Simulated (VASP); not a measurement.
A run of VASP 6.6.1 is set up as follows.

File INCAR:

```
SYSTEM = Os
PREC     = Accurate       ! precision mode
ENCUT    = 520            ! plane-wave cutoff, eV
EDIFF    = 1E-7           ! SCF threshold, eV
ISMEAR   = 0              ! smearing method
SIGMA    = 0.15           ! smearing width, eV
LREAL    = .FALSE.        ! projectors in reciprocal space
LASPH    = .TRUE.         ! aspherical terms in the spheres
NELM     = 80             ! most SCF steps
ALGO     = Normal         ! electronic algorithm
ISIF     = 2              ! what is computed and relaxed
LWAVE    = .FALSE.        ! write WAVECAR
LCHARG   = .FALSE.        ! write CHGCAR
GGA      = PS             ! functional
NBANDS   = 10             ! bands
```

Contents of KPOINTS:

```
Automatic mesh
0
G
  20 20 20
  0 0 0
```

POSCAR

```
Os
1.0
    0.0000000000      2.0033500000      1.9741750000
    2.0033500000      0.0000000000      1.9741750000
    2.0033500000      2.0033500000      0.0000000000
Os
1
Direct
    0.0000000000      0.0000000000      0.0000000000
```

Potentials or basis: VASP PAW PBE potentials, release 64 (Os).

Command:

```console
$ cat potpaw_PBE.64/Os/POTCAR > POTCAR
$ mpirun -np 1 vasp_std > vasp.out
```

Q: Predict the band gap on the k mesh.

A: Zero (bands 4 and 5 overlap by 3.65 eV).

Q: Estimate the pressure.

A: -40.2 GPa.

Stress tensor (GPa, compression positive):
```
-41.36   0.00   0.00
  0.00 -41.36   0.00
  0.00   0.00 -37.88
```

Caveat: the cell differs from its parent crystal (strain +0.030 along x and y, +0.015 along z); the cell stands under tension; the PAW data sets were made with another functional, which shifts forces and pressure a little; spin-orbit coupling is left out, which moves the levels of the heavy elements.

The PBEsol single point behind this took 66 s of wall time on one MPI rank of Intel Xeon 8481C. The host was shared with other jobs, which can slow a run.
